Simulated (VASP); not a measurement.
# H8C5S3O3 in VASP: further runs, part 2 of 2

VASP 6.6.1. The steps go on from the part before.

### 4 Single point, PBE+D3(BJ)

Input file INCAR:

```
PREC = Accurate
ENCUT = 1000
EDIFF = 1E-6
ISMEAR = -1
SIGMA = 0.05
LREAL = Auto
LASPH = T
NELM = 120
ALGO = Normal
ISIF = 2
LWAVE = F
LCHARG = T
GGA = PE
IVDW = 12
LELF = T
LVHAR = T
NBANDS = 89
GGA_COMPAT = F
```

Input file KPOINTS:

```
regular mesh
0
Gamma
  1 1 1
```

Input file POSCAR:

```
H8C5S3O3
1.0
    9.0856030000      0.0000000000      0.0000000000
    0.0000000000      9.0856030000      0.0000000000
    0.0000000000      0.0000000000      9.0856030000
C H O S
10 16 6 6
Direct
    0.6324951685      0.7849341425      0.0070771307
    0.2755458278      0.3184158498      0.6913355118
    0.1607268114      0.8176012093      0.2610063416
    0.9289972278      0.1346195734      0.3607465569
    0.8870407391      0.4776237747      0.9504487484
    0.0245003001      0.0365853538      0.8087630507
    0.2848682691      0.7096502015      0.7496255339
    0.8893630946      0.6493239909      0.5268885290
    0.6004444614      0.1793827003      0.8747135441
    0.5090691284      0.4853612908      0.3407038586
    0.7391143989      0.8470764131     -0.0144514349
    0.6177795794      0.7592781679      0.1209275818
    0.6612769675      0.6814627494     -0.0523355467
    0.5412519125      0.8445559420     -0.0465131483
    0.3819229169      0.3722262573      0.6928323855
    0.2142620583      0.3358500256      0.7948179114
    0.2927378623      0.2006361053      0.6761136272
    0.2150985466      0.3698598761      0.6028988940
    0.1232829566      0.8570152141      0.3685280988
    0.0672052257      0.7955773546      0.1894095527
    0.2522562344      0.7303422789      0.2670598748
    0.2217574332      0.9034072917      0.2077902810
    0.8274189396      0.1545301946      0.3050650573
    1.0195580855      0.1366777747      0.2709671554
    0.9180348294      0.0334044972      0.4234171359
    0.9362614677      0.2277889536      0.4306483565
    0.8517871626      0.4588248023      0.8292570124
    0.0388306643      0.0190521202      0.6828165395
    0.3536694262      0.7081753407      0.6375361107
    0.9804522606      0.5608103282      0.4997466871
    0.6428302007      0.1441401303      0.7543252770
    0.4381107121      0.5760101999      0.2760191041
    0.9197958572      0.4965548242      1.1197715771
   -0.0025975161      0.0705071529      0.9776676353
    0.1968719082      0.7017696019      0.8938427092
    0.7656398810      0.7610612086      0.5614156815
    0.5636499856      0.2316191892      1.0288915331
    0.5987714850      0.3687592337      0.4263998768
```

Started as:

```sh
> cat potpaw_PBE.64/C_h/POTCAR potpaw_PBE.64/H_h/POTCAR potpaw_PBE.64/O_h/POTCAR potpaw_PBE.64/S/POTCAR > POTCAR
> mpirun -np 1 vasp_gam > vasp.out
```

Wall time 9.8 min (1 thread of Intel Xeon Platinum 8375C at 2.90GHz (Ice Lake), shared host); peak memory 1.4 GiB.

The run converged. Its results:

* Free energy: -217.3046 eV
* Pressure: -0.4 GPa
* Largest force: 4.696 eV/Å
* Band gap on the k mesh: 4.88 eV
* Dispersion energy per atom: -0.052 eV

Forces in eV/Å, atoms in the order of the input:
```
C    1.883  0.092 -1.917
C   -0.128 -0.004  0.587
C    1.408 -0.812  0.167
C    0.963 -0.232 -1.725
C   -0.132 -0.061  1.652
C   -0.472  0.595  1.210
C    1.647 -0.333 -2.770
C    0.875 -1.097 -0.309
C    1.855 -1.041 -4.187
C   -1.658  2.065 -1.318
H   -1.055 -0.091  0.624
H   -0.241  0.112  0.775
H   -0.774  0.258  0.175
H    0.140 -0.322  0.311
H    0.391  0.184  0.329
H    0.282  0.052 -0.145
H   -0.117 -0.100 -0.261
H   -0.434 -0.116 -0.497
H    0.142 -0.212  0.029
H   -0.078 -0.533  0.020
H   -1.796  0.547  0.169
H    0.226  1.102 -0.304
H   -0.974 -0.129 -0.746
H   -1.011 -0.232  1.552
H    0.361 -0.195 -0.027
H    0.637  0.876  0.953
O    0.036 -0.022 -0.928
O    0.233 -0.288 -0.261
O   -1.086  0.222  1.822
O   -0.555  0.677  0.184
O   -1.118  0.488  2.264
O    1.533 -1.861  1.165
S    0.118 -0.029 -0.685
S    0.206 -0.284 -0.992
S   -0.499  0.084  0.881
S   -0.341  0.423  0.124
S   -0.713  0.524  1.892
S    0.245 -0.310  0.186
```

Stress tensor (GPa, compression positive):
```
-0.80  0.59  0.66
 0.59 -0.05  0.27
 0.66  0.27 -0.38
```

Levels at points of the mesh, in eV from the valence-band top:
```tsv
k point	band 60	band 61	band 62	band 63	band 64	band 65	band 66	band 67	band 68	band 69
(0.00, 0.00, 0.00)	-0.19	-0.16	-0.13	-0.07	0.00	4.88	4.92	5.02	5.06	5.08
```

Caveat: the k points lie up to 0.69 Å⁻¹ apart.

### 5 Single point, PBE+D3(BJ)

Input file INCAR:

```
SYSTEM = H8C5S3O3
PREC = Accurate ; ENCUT = 1000
EDIFF = 1E-6 ; ISMEAR = -1
SIGMA = 0.05 ; LREAL = Auto
LASPH = .True. ; NELM = 120
ALGO = Normal ; ISIF = 2
LWAVE = .False. ; LCHARG = .True.
GGA = PE ; IVDW = 12
LELF = .True. ; LVHAR = .True.
NBANDS = 89 ; GGA_COMPAT = .False.
```

Input file KPOINTS:

```
regular mesh
0
Gamma
  1 1 1
  0 0 0
```

Input file POSCAR:

```
H8C5S3O3
1.0
    9.0856030000      0.0000000000      0.0000000000
    0.0000000000      9.0856030000      0.0000000000
    0.0000000000      0.0000000000      9.0856030000
C H O S
10 16 6 6
Direct
    0.6234258750      0.7910867336      0.0142313064
    0.2581776906      0.3142224022      0.6968827496
    0.1647221434      0.8203638218      0.2574732794
    0.9324092193      0.1289512650      0.3591065997
    0.8704210386      0.4743108410      0.9520887056
    0.0263603858      0.0261732766      0.8146404812
    0.2822047144      0.7088247197      0.7531475897
    0.8977830090      0.6499183378      0.5352424049
    0.6103282303      0.1950778611      0.8887357284
    0.5003190212      0.4780970509      0.3429051434
    0.7090668611      0.8655782120     -0.0178414135
    0.6297985945      0.7712531573      0.1400787598
    0.6478931558      0.6837961113     -0.0438385873
    0.5162673298      0.8238968839     -0.0312252252
    0.3627387197      0.3727985914      0.7102555549
    0.1844566618      0.3454366210      0.7849671618
    0.2823918236      0.1936250131      0.6946484455
    0.1986439425      0.3436755931      0.5928610352
    0.1399686955      0.8149266482      0.3752420175
    0.0566610714      0.8208701173      0.2029144351
    0.2346349494      0.7397087458      0.1911815870
    0.1988200453      0.9358432236      0.2304635146
    0.8270667340      0.1568525501      0.3127695542
    1.0047324322      0.1231398730      0.2631636007
    0.9180018101      0.0220788868      0.4096701122
    0.9708986844      0.2130183324      0.4360745236
    0.8555073340      0.4588908408      0.8253607383
    0.0494408571      0.0013978159      0.6924361542
    0.3627717390      0.7117964542      0.6501604792
    0.9886080208      0.5670179514      0.5061524260
    0.6364684876      0.1581072825      0.7659480609
    0.4315068576      0.5556813345      0.2674561061
    0.9150520885      0.5059763232      1.1154020267
    0.0029167024      0.0491106644      0.9848658366
    0.1888372186      0.7024409937      0.8978050219
    0.7638678467      0.7535768402      0.5619329834
    0.5575854459      0.2318943498      1.0515317475
    0.6103282303      0.3751539661      0.4317269861
```

Started as:

```sh
> cat potpaw_PBE.64/C_h/POTCAR potpaw_PBE.64/H_h/POTCAR potpaw_PBE.64/O_h/POTCAR potpaw_PBE.64/S/POTCAR > POTCAR
> mpirun -np 1 vasp_gam > vasp.out
```

Run time: 5.9 min. Hardware: 1 thread of Intel Xeon Platinum 8259CL at 2.50GHz (Skylake/Cascade Lake), shared host; peak memory 1.4 GiB.

Results (log left out):

```yaml
Free_energy: -217.2339 eV
Pressure: -0.7 GPa
Largest_force: 2.255 eV/Å
Band_gap_on_the_k_mesh: 4.71 eV
Dispersion_energy_per_atom: -0.052 eV
```

Forces on the atoms (eV/Å):
```
C    0.007 -1.941  0.730
C   -0.081 -0.541 -0.949
C   -0.292  0.926 -1.733
C    0.088  0.108 -0.428
C    0.906  0.409  0.257
C   -0.152  0.079  2.025
C    1.291 -0.098 -0.866
C   -1.835  1.041  0.064
C   -0.620 -0.646 -0.574
C    1.350 -0.679  0.364
H    0.470  0.671 -0.169
H   -0.463  0.373 -1.780
H   -0.091  0.691  0.613
H    0.034  0.263  0.580
H   -0.097  0.124 -0.239
H   -0.197 -0.148  0.549
H   -0.270  0.678  0.156
H    0.682 -0.083  0.482
H    0.724 -0.613 -0.033
H   -0.204 -0.338  0.021
H   -0.517  0.705  1.592
H    0.346 -0.689  0.343
H   -0.736  0.468 -0.068
H    0.364 -0.091  0.234
H    0.293 -0.322  0.305
H   -0.042 -0.069  0.054
O   -0.500 -0.268 -0.109
O    0.151 -0.138 -1.477
O   -1.265  0.023  1.182
O    1.815 -1.309 -0.281
O   -0.036  0.709  1.792
O   -0.372  0.019  0.105
S   -0.352 -0.238 -0.041
S   -0.129  0.177 -0.739
S    0.061 -0.035 -0.492
S   -0.010  0.290  0.232
S    0.663 -0.137 -1.301
S   -0.987  0.629 -0.398
```

Stress tensor (GPa, compression positive):
```
-0.07  0.02  0.17
 0.02 -0.21 -0.25
 0.17 -0.25 -1.77
```

Levels at points of the mesh, in eV from the valence-band top:
```csv
k point,band 62,band 63,band 64,band 65,band 66,band 67
"(0.00, 0.00, 0.00)",-0.15,-0.05,0.00,4.71,4.78,4.83
```

Caveat: the k points lie up to 0.69 Å⁻¹ apart.

### 6 The runs side by side

```tsv
cell	gap on the mesh (eV)	pressure (GPa)	largest force (eV/Å)
as given, atomic positions A	4.54	-0.1	5.37
as given, atomic positions B	4.53	0.9	5.38
as given, atomic positions C	4.88	-0.4	4.70
as given, atomic positions D	4.71	-0.7	2.26
```

Alike in all rows: task single point; level PBE+D3(BJ); potentials or basis VASP PAW PBE potentials, release 64 (C_h, H_h, O_h, S); no spin polarisation; k mesh 1 × 1 × 1; cutoff (eV) 1000; smearing fermi-dirac 0.05 eV.

Caveats: all runs use coarse meshes; the atoms stand as in a frame of molecular dynamics (at least some runs).

Total energies depend on the potentials used, so only differences within one code and one set of settings carry meaning.
